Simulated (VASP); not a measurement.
# CdTe in VASP: a series of runs

Runs on CdTe. Level: PBE+D3(BJ). Tasks: single point.

Everything below comes from runs of VASP 6.6.1. Logs are shortened: lines on timing, memory, paths and dates and some standing lists are left out, and cuts for length are marked.

### Step 1. The cell of the first run

The cell holds a slab with vacuum, 2 atoms: a = 4.870 Å, b = 4.870 Å, c = 28.000 Å, α = 90.00°, β = 90.00°, γ = 120.00°.

### Step 2. Single point, PBE+D3(BJ)

Input file INCAR:

```
PREC = Accurate
ENCUT = 400
EDIFF = 1E-6
ISMEAR = 0
SIGMA = 0.02
LREAL = False
LASPH = True
NELM = 120
ALGO = Normal
ISIF = 2
LWAVE = False
LCHARG = False
LDIPOL = True
IDIPOL = 3
DIPOL = 0.5 0.5 0.500
GGA = PE
IVDW = 12
NBANDS = 16
GGA_COMPAT = False
NELMDL = -8
```

Input file KPOINTS:

```
regular mesh
0
Gamma
  9 9 1
```

Input file POSCAR:

```
CdTe
1.0
    4.8700000000      0.0000000000      0.0000000000
   -2.4350000000      4.2175437164      0.0000000000
    0.0000000000      0.0000000000     28.0000000000
Cd Te
1 1
Direct
    0.3333333333      0.6666666667      0.5051071429
    0.6666666667      0.3333333333      0.4948928571
```

Potentials or basis: VASP PAW PBE potentials, release 64 (Cd, Te).

The run is started by

```
$ cat potpaw_PBE.64/Cd/POTCAR potpaw_PBE.64/Te/POTCAR > POTCAR
$ mpirun -np 1 vasp_std > vasp.out
```

OUTCAR:

```text
PREC = Accurate
   ENCUT = 400
   EDIFF = 1E-6
   ISMEAR = 0
   LREAL = False
   LASPH = True
   NELM = 120
   ISIF = 2
   GGA = PE
   IVDW = 12
   NELMDL = -8
 IVDW          = 12

 ion  position               nearest neighbor table
   1  0.333  0.667  0.505-   2 2.83   2 2.83   2 2.83
   2  0.667  0.333  0.495-   1 2.83   1 2.83   1 2.83

  LATTYP: Found a hexagonal cell.
 ALAT       =     4.8700000000
 C/A-ratio  =     5.7494866530

  Lattice vectors:

 A1 = (   4.8700000000,   0.0000000000,   0.0000000000)
 A2 = (  -2.4350000000,   4.2175437164,   0.0000000000)
 A3 = (   0.0000000000,   0.0000000000,  28.0000000000)

Analysis of symmetry for initial positions (statically):
=====================================================================
 Subroutine PRICEL returns:
 Original cell was already a primitive cell.

 Routine SETGRP: Setting up the symmetry group for a
 hexagonal supercell.

 Subroutine GETGRP returns: Found  6 space group operations
 (whereof  6 operations were pure point group operations)
 out of a pool of 24 trial point group operations.

The static configuration has the point symmetry C_3v.

Analysis of symmetry for dynamics (positions and initial velocities):
=====================================================================
 Subroutine PRICEL returns:
 Original cell was already a primitive cell.

 Routine SETGRP: Setting up the symmetry group for a
 hexagonal supercell.

 Subroutine GETGRP returns: Found  6 space group operations
 (whereof  6 operations were pure point group operations)
 out of a pool of 24 trial point group operations.

The dynamic configuration has the point symmetry C_3v.

 Subroutine INISYM returns: Found  6 space group operations
 (whereof  6 operations are pure point group operations),
 and found     1 'primitive' translations

----------------------------------------------------------------------------------------

                                     Primitive cell

  volume of cell :     575.1043

  direct lattice vectors                    reciprocal lattice vectors
     4.870000000  0.000000000  0.000000000     0.205338809  0.118552417  0.000000000
    -2.435000000  4.217543716  0.000000000     0.000000000  0.237104833  0.000000000
     0.000000000  0.000000000 28.000000000     0.000000000  0.000000000  0.035714286

  length of vectors
     4.870000000  4.870000000 28.000000000     0.237104833  0.237104833  0.035714286

  position of ions in fractional coordinates (direct lattice)
     0.333333333  0.666666667  0.505107143
     0.666666667  0.333333333  0.494892857

  ion indices of the primitive-cell ions
   primitive index   ion index
                 1           1
                 2           2

----------------------------------------------------------------------------------------

 KPOINTS: regular mesh

Automatic generation of k-mesh.
 Grid dimensions read from file:
 generate k-points for:    9    9    1

 Generating k-lattice:

  Cartesian coordinates                     Fractional coordinates (reciprocal lattice)
     0.022815423  0.013172491  0.000000000     0.111111111  0.000000000  0.000000000
     0.000000000  0.026344981  0.000000000     0.000000000  0.111111111  0.000000000
     0.000000000  0.000000000  0.035714286     0.000000000  0.000000000  1.000000000

  Length of vectors
     0.026344981  0.026344981  0.035714286

  Shift w.r.t. Gamma in fractional coordinates (k-lattice)
     0.000000000  0.000000000  0.000000000

 Subroutine IBZKPT returns following result:
 ===========================================

 Found     12 irreducible k-points:

 Following reciprocal coordinates:
            Coordinates               Weight
  0.000000  0.000000  0.000000      1.000000
  0.111111 -0.000000  0.000000      6.000000
  0.222222  0.000000  0.000000      6.000000
  0.333333  0.000000  0.000000      6.000000
  0.444444  0.000000  0.000000      6.000000
  0.111111  0.111111  0.000000      6.000000
  0.222222  0.111111  0.000000     12.000000
  0.333333  0.111111  0.000000     12.000000
  0.444444  0.111111  0.000000      6.000000
  0.222222  0.222222  0.000000      6.000000
  0.333333  0.222222  0.000000     12.000000
  0.333333  0.333333  0.000000      2.000000
   k-points           NKPTS =     12   k-points in BZ     NKDIM =     12   number of bands    NBANDS=     16
   number of dos      NEDOS =    301   number of ions     NIONS =      2
   total plane-waves  NPLWV = 196608
   dimension x,y,z NGX =    32 NGY =   32 NGZ =  192
   dimension x,y,z NGXF=    64 NGYF=   64 NGZF=  384
   ions per type =               1   1
   NGX,Y,Z   is equivalent  to a cutoff of  10.92, 10.92, 11.40 a.u.
   NGXF,Y,Z  is equivalent  to a cutoff of  21.85, 21.85, 22.80 a.u.
 SYSTEM =  unknown system
   PREC   = accura    normal or accurate (medium, high low for compatibility)
   ISTART =      0    job   : 0-new  1-cont  2-samecut
   ICHARG =      2    charge: 1-file 2-atom 10-const
   ISPIN  =      1    spin polarized calculation?
   LNONCOLLINEAR =      F non collinear calculations
   LSORBIT =      F    spin-orbit coupling
   LASPH  =      T    aspherical Exc in radial PAW
   ENCUT  =  400.0 eV  29.40 Ry    5.42 a.u.   7.94  7.94 45.66*2*pi/ulx,y,z
   NELM   =    120;   NELMIN=  2; NELMDL= -8     # of ELM steps
   EDIFF  = 0.1E-05   stopping-criterion for ELM
   LREAL  =      F    real-space projection
   EDIFFG = 0.1E-04   stopping-criterion for IOM
   NSW    =      0    number of steps for IOM
   IBRION =     -1    ionic relax: 0-MD 1-quasi-New 2-CG
   NFREE  =      0    steps in history (QN), initial steepest desc. (CG)
   ISIF   =      2    stress and relaxation
   ISYM   =      2    0-nonsym 1-usesym 2-fastsym
   POTIM  = 0.5000    time-step for ionic-motion
   TEBEG  =    0.0;   TEEND  =   0.0 temperature during run
   PSTRESS=    0.0 pullay stress
   NELECT =      18.0000    total number of electrons
   NUPDOWN=      -1.0000    fix difference up-down
   EMIN   =  10.00;   EMAX   =-10.00  energy-range for DOS
   EFERMI =   0.00;   METHOD = LEGACY
   ISMEAR =     0;   SIGMA  =   0.02  broadening in eV -4-tet -1-fermi 0-gaus
   EFERMI_NEDOS =   21; number of points for ismear=-14 and -15
   IALGO  =     38    algorithm
   IMIX   =      4    mixing-type and parameters
     AMIX     =   0.40;   BMIX     =  1.00
     AMIX_MAG =   1.60;   BMIX_MAG =  1.00
  volume/ion in A,a.u.               =     287.55      1940.50
  Fermi-wavevector in a.u.,A,eV,Ry     =   0.515921  0.974950  3.621528  0.266175
  Thomas-Fermi vector in A             =   1.531601
   LORBIT       =      0    0 simple, 1 ext, 2 COOP (PROOUT), +10 PAW based schemes
   GGA     = PE    functional components
   LHFCALC =     F    Hartree Fock is set to
   AEXX    =    0.0000 exact exchange contribution
   IVDW    =    12    specifies the selected vdW correction
   LEPSILON=     F    determine dielectric tensor
   LRPA    =     F    only Hartree local field effects (RPA)
 non-spin polarized calculation
 Gauss-broadening in eV      SIGMA  =   0.02
  energy-cutoff  :      400.00
  volume of cell :      575.10
 maximum number of plane-waves:     10494
 NGX is ok and might be reduce to    32
   NGX = 15   NGY = 15   NGZ = 91

 dipolmoment           0.000000      0.000000      0.000000 electrons x Angstroem

 number of electron      17.9999990 magnetization

 dipolmoment           0.000000      0.000000     -0.044856 electrons x Angstroem

 Free energy of the ion-electron system (eV)
  ---------------------------------------------------
  ext. energy  EPLUGINS =         0.00000000
  ---------------------------------------------------
  free energy    TOTEN  =        -4.27436291 eV

  energy without entropy =       -4.27436291  energy(sigma->0) =       -4.27436291

 E-fermi :  -4.5623     XC(G=0):  -1.4636

 val. band max:       -4.6530948207   @ k =   0.3333   0.3333   0.0000
 cond. band min:      -3.9922770338   @ k =   0.0000   0.0000   0.0000
 fundamental gap:      0.6608177870
 Fermi energy:        -4.5622836831

 k-point     1 :       0.0000    0.0000    0.0000
  band No.  band energies     occupation
      1     -14.7726      2.00000
      2     -12.6137      2.00000
      3     -12.6137      2.00000
      4     -12.4031      2.00000
      5     -12.4031      2.00000
      6     -12.2161      2.00000
[... 8 lines left out ...]
     15       0.8234      0.00000
     16       1.1719      0.00000

 k-point     2 :       0.1111   -0.0000    0.0000
  band No.  band energies     occupation
      1     -14.7444      2.00000
      2     -12.6034      2.00000
      3     -12.6020      2.00000
      4     -12.4068      2.00000
      5     -12.4034      2.00000
      6     -12.2035      2.00000
[... 8 lines left out ...]
     15       0.9171      0.00000
     16       1.2213      0.00000

 k-point     3 :       0.2222    0.0000    0.0000
  band No.  band energies     occupation
      1     -14.6730      2.00000
      2     -12.5732      2.00000
      3     -12.5722      2.00000
      4     -12.4163      2.00000
      5     -12.4041      2.00000
      6     -12.1658      2.00000
[... 8 lines left out ...]
     15       1.4271      0.00000
     16       1.6017      0.00000

 k-point     4 :       0.3333    0.0000    0.0000
  band No.  band energies     occupation
      1     -14.5924      2.00000
      2     -12.5375      2.00000
      3     -12.5318      2.00000
      4     -12.4262      2.00000
      5     -12.4046      2.00000
      6     -12.1056      2.00000
[... 8 lines left out ...]
     15       1.8912      0.00000
     16       2.3498      0.00000
[... 96 lines left out ...]
 k-point    10 :       0.2222    0.2222    0.0000
  band No.  band energies     occupation
      1     -14.5574      2.00000
      2     -12.5406      2.00000
      3     -12.5032      2.00000
      4     -12.4283      2.00000
      5     -12.4076      2.00000
      6     -12.0612      2.00000
[... 8 lines left out ...]
     15       2.1037      0.00000
     16       2.3288      0.00000

 k-point    11 :       0.3333    0.2222    0.0000
  band No.  band energies     occupation
      1     -14.5179      2.00000
      2     -12.5190      2.00000
      3     -12.4928      2.00000
      4     -12.4313      2.00000
      5     -12.4099      2.00000
      6     -12.0028      2.00000
[... 8 lines left out ...]
     15       2.7493      0.00000
     16       2.7817      0.00000

 k-point    12 :       0.3333    0.3333    0.0000
  band No.  band energies     occupation
      1     -14.5044      2.00000
      2     -12.5085      2.00000
      3     -12.4963      2.00000
      4     -12.4312      2.00000
      5     -12.4123      2.00000
      6     -11.9758      2.00000
[... 8 lines left out ...]
     15       2.5093      0.00000
     16       3.0219      0.00000

------------------------ aborting loop because EDIFF is reached ----------------------------------------

 vacuum level on the upper side and lower side of the slab       (xc-potential included)        -0.205         0.103

 Edisp (eV)   -0.27263

 E8    (eV) :    -0.1298

  FORCE on cell =-STRESS in cart. coord.  units (eV):
  Direction    XX          YY          ZZ          XY          YZ          ZX
  --------------------------------------------------------------------------------------
  -------------------------------------------------------------------------------------
  Total      -1.85561    -1.85561    -0.13217     0.00000     0.00000     0.00000
  in kB      -5.16954    -5.16954    -0.36822     0.00000     0.00000     0.00000
  external pressure =       -3.57 kB  Pullay stress =        0.00 kB

 VOLUME and BASIS-vectors are now :
 -----------------------------------------------------------------------------
  energy-cutoff  :      400.00
  volume of cell :      575.10
      direct lattice vectors                 reciprocal lattice vectors
     4.870000000  0.000000000  0.000000000     0.205338809  0.118552417  0.000000000
    -2.435000000  4.217543716  0.000000000     0.000000000  0.237104833  0.000000000
     0.000000000  0.000000000 28.000000000     0.000000000  0.000000000  0.035714286

 POSITION                                       TOTAL-FORCE (eV/Angst)
 -----------------------------------------------------------------------------------
     -0.00000      2.81170     14.14300        -0.000000      0.000000     -0.000121
      2.43500      1.40585     13.85700         0.000000      0.000000      0.000121
 -----------------------------------------------------------------------------------
    total drift:                                0.000001     -0.000000     -0.000131

  FREE ENERGIE OF THE ION-ELECTRON SYSTEM (eV)
  ---------------------------------------------------
  free  energy   TOTEN  =        -4.5469908307 eV

  energy  without entropy=       -4.5469908307  energy(sigma->0) =       -4.54699083

 vacuum level on the upper side and lower side of the slab         0.628         1.003
```

It took 2.1 min on 1 thread of Intel Xeon (Emerald Rapids), shared host; peak memory 0.47 GiB.

What came out:

- Free energy: -4.5470 eV
- Band gap on the k mesh: 0.66 eV (least direct gap 0.84 eV)
- Dispersion energy per atom: -0.136 eV

Levels at points of the mesh, in eV from the valence-band top:
| k point | band 5 | band 6 | band 7 | band 8 | band 9 | band 10 | band 11 | band 12 | band 13 | band 14 |
| --- | --- | --- | --- | --- | --- | --- | --- | --- | --- | --- |
| (0.00, 0.00, 0.00) | -7.75 | -7.56 | -0.93 | -0.18 | -0.18 | 0.66 | 4.53 | 5.15 | 5.15 | 5.22 |

Caveat: semilocal functionals underestimate gaps, and a narrow one can read as zero; spin-orbit coupling is left out, which moves the levels of the heavy elements.

### Step 3. Single point, PBE+D3(BJ)

This run uses another cell than the first one.

Input file INCAR:

```
  PREC = Accurate
  ENCUT = 400
  EDIFF = 1E-6
  ISMEAR = 0
  SIGMA = 0.02
  LREAL = False
  LASPH = True
  NELM = 120
  ALGO = Normal
  ISIF = 2
  LWAVE = False
  LCHARG = False
  LDIPOL = True
  IDIPOL = 3
  DIPOL = 0.5 0.5 0.500
  GGA = PE
  IVDW = 12
  NBANDS = 16
  GGA_COMPAT = False
  NELMDL = -8
```

KPOINTS is that of step 2.

Input file POSCAR:

```
CdTe
1.0
    4.7800000000      0.0000000000      0.0000000000
   -2.3900000000      4.1396014301      0.0000000000
    0.0000000000      0.0000000000     28.0000000000
Cd Te
1 1
Direct
    0.3333333333      0.6666666667      0.5025535714
    0.6666666667      0.3333333333      0.4974464286
```

Potentials or basis: VASP PAW PBE potentials, release 64 (Cd, Te).

The run is started by

```
$ cat potpaw_PBE.64/Cd/POTCAR potpaw_PBE.64/Te/POTCAR > POTCAR
$ mpirun -np 1 vasp_std > vasp.out
```

OUTCAR:

```text
PREC = Accurate
   ENCUT = 400
   EDIFF = 1E-6
   ISMEAR = 0
   LREAL = False
   LASPH = True
   NELM = 120
   ISIF = 2
   GGA = PE
   IVDW = 12
   NELMDL = -8
 IVDW          = 12

 ion  position               nearest neighbor table
   1  0.333  0.667  0.503-   2 2.76   2 2.76   2 2.76
   2  0.667  0.333  0.497-   1 2.76   1 2.76   1 2.76

  LATTYP: Found a hexagonal cell.
 ALAT       =     4.7800000000
 C/A-ratio  =     5.8577405858

  Lattice vectors:

 A1 = (   4.7800000000,   0.0000000000,   0.0000000000)
 A2 = (  -2.3900000000,   4.1396014301,   0.0000000000)
[... 410 lines left out ...]

  FORCE on cell =-STRESS in cart. coord.  units (eV):
  Direction    XX          YY          ZZ          XY          YZ          ZX
  --------------------------------------------------------------------------------------
  -------------------------------------------------------------------------------------
  Total      -0.67272    -0.67272    -0.13562     0.00000     0.00000     0.00000
  in kB      -1.94537    -1.94537    -0.39218     0.00000     0.00000     0.00000
  external pressure =       -1.43 kB  Pullay stress =        0.00 kB

 VOLUME and BASIS-vectors are now :
 -----------------------------------------------------------------------------
  energy-cutoff  :      400.00
  volume of cell :      554.04
      direct lattice vectors                 reciprocal lattice vectors
     4.780000000  0.000000000  0.000000000     0.209205021  0.120784575  0.000000000
    -2.390000000  4.139601430  0.000000000     0.000000000  0.241569150  0.000000000
     0.000000000  0.000000000 28.000000000     0.000000000  0.000000000  0.035714286

 POSITION                                       TOTAL-FORCE (eV/Angst)
 -----------------------------------------------------------------------------------
     -0.00000      2.75973     14.07150         0.000000     -0.000000      0.042671
      2.39000      1.37987     13.92850        -0.000000      0.000000     -0.042671
 -----------------------------------------------------------------------------------
    total drift:                               -0.000001      0.000001      0.000034

  FREE ENERGIE OF THE ION-ELECTRON SYSTEM (eV)
  ---------------------------------------------------
  free  energy   TOTEN  =        -4.5855575886 eV

  energy  without entropy=       -4.5855575886  energy(sigma->0) =       -4.58555759

 vacuum level on the upper side and lower side of the slab         0.815         1.017
```

stdout:

```text
POSCAR found type information on POSCAR CdTe
 POSCAR found :  2 types and       2 ions
 scaLAPACK will be used
 LDA part: xc-table for (Slater+PW92), standard interpolation
 POSCAR, INCAR and KPOINTS ok, starting setup
 FFT: planning ... GRIDC
 FFT: planning ... GRID_SOFT
 FFT: planning ... GRID
 WAVECAR not read
 entering main loop
```

Run time: 82 s. Hardware: 1 thread of Intel Xeon 8481C, shared host; peak memory 0.46 GiB.

What came out:

```yaml
Free_energy: -4.5856 eV
Largest_force: 0.043 eV/Å
Band_gap_on_the_k_mesh: 0.79 eV (least direct gap 0.94 eV)
Dispersion_energy_per_atom: -0.143 eV
```

Forces in eV/Å, atoms in the order of the input:
```
Cd   0.000  0.000  0.043
Te   0.000  0.000 -0.043
```

Levels at points of the mesh, in eV from the valence-band top:
| k point | band 7 | band 8 | band 9 | band 10 | band 11 | band 12 |
| --- | --- | --- | --- | --- | --- | --- |
| (0.00, 0.00, 0.00) | -0.98 | -0.15 | -0.15 | 0.79 | 4.70 | 5.16 |

Caveat: semilocal functionals underestimate gaps, and a narrow one can read as zero; spin-orbit coupling is left out, which moves the levels of the heavy elements.

### Step 4. Single point, PBE+D3(BJ)

This run uses another cell than the first one.

Input file INCAR:

```
ALGO     = Normal         # electronic algorithm
DIPOL    = 0.5 0.5 0.500
EDIFF    = 1E-6           # SCF threshold, eV
ENCUT    = 400            # plane-wave cutoff, eV
GGA      = PE             # functional
GGA_COMPAT= F            
IDIPOL   = 3            
ISIF     = 2              # what is computed and relaxed
ISMEAR   = 0              # smearing method
IVDW     = 12             # dispersion correction
LASPH    = T              # aspherical terms in the spheres
LCHARG   = T              # write CHGCAR
LDIPOL   = T            
LELF     = T              # ELF
LREAL    = F              # projectors in reciprocal space
LVACPOTAV= T            
LVHAR    = T            
LWAVE    = F              # write WAVECAR
NBANDS   = 16             # bands
NELM     = 120            # most SCF steps
NELMDL   = -8           
PREC     = Accurate       # precision mode
SIGMA    = 0.02           # smearing width, eV
```

Input file KPOINTS:

```
k-points
0
Gamma
  9 9 1
```

Input file POSCAR:

```
CdTe
1.0
    4.6900000000      0.0000000000      0.0000000000
   -2.3450000000      4.0616591438      0.0000000000
    0.0000000000      0.0000000000     28.0000000000
Cd Te
1 1
Direct
    0.3333333333      0.6666666667      0.5127500000
    0.6666666667      0.3333333333      0.4872500000
```

The run is started by

```
$ cat potpaw_PBE.64/Cd/POTCAR potpaw_PBE.64/Te/POTCAR > POTCAR
$ mpirun -np 1 vasp_std > vasp.out
```

Run time: 2.4 min. Hardware: 1 thread of Intel Xeon 8481C, shared host; peak memory 0.46 GiB.

The run converged. Its results:

| Property | Result |
| --- | --- |
| Free energy | -4.5922 eV |
| Largest force | 0.253 eV/Å |
| Band gap on the k mesh | 1.34 eV |
| Dispersion energy per atom | -0.149 eV |

Forces on the atoms (eV/Å):
```
Cd   0.000  0.000 -0.253
Te   0.000  0.000  0.253
```

Levels at points of the mesh, in eV from the valence-band top:
| k point | band 5 | band 6 | band 7 | band 8 | band 9 | band 10 | band 11 | band 12 | band 13 | band 14 |
| --- | --- | --- | --- | --- | --- | --- | --- | --- | --- | --- |
| (0.00, 0.00, 0.00) | -7.75 | -7.65 | -1.56 | 0.00 | 0.00 | 1.34 | 3.72 | 4.82 | 5.28 | 5.36 |

Caveat: spin-orbit coupling is left out, which moves the levels of the heavy elements.

(Part 1 of 2 ends here.)
